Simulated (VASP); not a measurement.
GaAs: relaxation of cell and atoms with LDA

The system is GaAs.

```
Ga As
1.0
     0.00000    2.80169    2.80169
     2.80169    0.00000    2.80169
     2.80169    2.80169    0.00000
Ga As
1 1
Direct
  0.00000 0.00000 0.00000
  0.75000 0.75000 0.75000
```

```json
{
  "Program": "VASP 6.6.1",
  "Task": "relaxation of cell and atoms",
  "Functional": "LDA",
  "Potentials or basis": "VASP PAW LDA potentials, release 64 (Ga_d, As)",
  "Cutoff": "500 eV",
  "k mesh": "12 × 12 × 12",
  "Occupations": "gaussian, width 0.02 eV",
  "Spin": "no spin polarisation",
  "Dipole correction": "no",
  "Further INCAR settings": "ALGO = Normal; EDIFF = 1e-07; IBRION = 2; EDIFFG = -0.005; NSW = 100; ISIF = 3"
}
```

```json
{
  "Relaxed volume": "22.08 Å³/atom",
  "Relaxed cell": "a = 3.968 Å, b = 3.968 Å, c = 3.968 Å, α = 60.00°, β = 60.00°, γ = 60.00°",
  "Space group after relaxing (to 0.1 Å)": "F-43m (No. 216)",
  "Energy gained by relaxing": "0.1 meV/atom",
  "Ionic steps": "3",
  "Pressure after relaxing": "0.0 GPa",
  "Band gap on the k mesh": "0.50 eV"
}
```

Step by step:
```
step  energy change (eV)  largest force (eV/Å)  pressure (GPa)  volume (Å³)
   1              0.0000                0.0000            0.31        43.98
   2             -0.0001                0.0000           -0.15        44.26
   3             -0.0002                0.0000            0.02        44.17
```

Final structure:
```
Ga As
1.0
     0.00000    2.80554    2.80554
     2.80554    0.00000    2.80554
     2.80554    2.80554    0.00000
Ga As
1 1
Direct
  0.00000 0.00000 0.00000
  0.75000 0.75000 0.75000
```

Levels at points of the mesh, in eV from the valence-band top:
```csv
k point,band 5,band 6,band 7,band 8,band 9,band 10,band 11,band 12,band 13
"(0.00, 0.00, 0.00)",-14.89,-12.93,0.00,0.00,0.00,0.50,3.68,3.68,3.68
"(0.50, 0.00, 0.00)",-14.88,-11.09,-6.82,-1.18,-1.18,0.93,4.59,4.59,7.59
"(0.50, 0.50, 0.00)",-14.87,-10.32,-6.98,-2.77,-2.77,1.30,1.54,10.22,10.22
```

Wall time 69 s on 1 thread of Intel(R) Xeon(R) Processor (Emerald Rapids), with other jobs on the host, peak memory 0.18 GiB.

Caveat: semilocal functionals underestimate gaps, and a narrow one can read as zero. A k mesh can miss the band edges.
